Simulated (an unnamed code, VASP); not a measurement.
## Two plane-wave programs on GaSb

```
Ga Sb
1.0
     0.00000    3.05900    2.90605
     3.05900    0.00000    2.90605
     3.05900    3.05900    0.00000
Ga Sb
1 1
Direct
  0.00000 0.00000 0.00000
  0.75000 0.75000 0.75000
```

Change from the starting cell: strain +0.000 along x and y, -0.050 along z, atoms carried along.

Alike in both runs: task single point; functional PBE; k mesh 14 × 14 × 14; occupations gaussian, width 0.15 eV; no spin polarisation.

|  | VASP | unnamed code |
| --- | --- | --- |
| version | VASP 6.6.1 | unnamed code |
| potentials or method | VASP PAW PBE potentials, release 64 (Ga_d, Sb) | scalar-relativistic, plane waves, PAW |
| plane-wave cutoff (eV) | 520 | 420 |
| valence electrons in the cell | 18 | 28 |

The unnamed code gave:

- gap on the k mesh at the Fermi level (eV): 0.20
- least direct gap on the mesh (eV): 0.20
- pressure (GPa): 5.5
- traceless stress, the component that is largest in VASP (GPa): 1.31

Q: Estimate VASP's values.

A: gap on the k mesh at the Fermi level (eV): 0.20; least direct gap on the mesh (eV): 0.20; pressure (GPa): 5.6; traceless stress, the component that is largest in VASP (GPa): 1.31.

VASP's potentials hold 18 valence electrons a cell and the unnamed code's 28, so a difference there can come from the potentials and not from the codes.

Neither program's run includes spin-orbit coupling.

How long it took:

|  | VASP | unnamed code |
| --- | --- | --- |
| wall time | not given | 5.6 s |
| run on | 1 core | 1 thread |
| processor | Intel Xeon 6975P-C (Granite Rapids) | AMD EPYC 9R45 (Zen 5) |
| launch command | `mpirun -np 1 vasp_std > vasp.out` | `dft run input.yaml --threads 1 --pin off --max-ram 2560MiB --backend cpu --events-out ev --progress --plain --runs-dir out` |

Each run was timed once on a host shared with other jobs, which can slow it. A run may also have computed things that aren't shown. The unnamed code was a development build. These times show the scale of the cost.
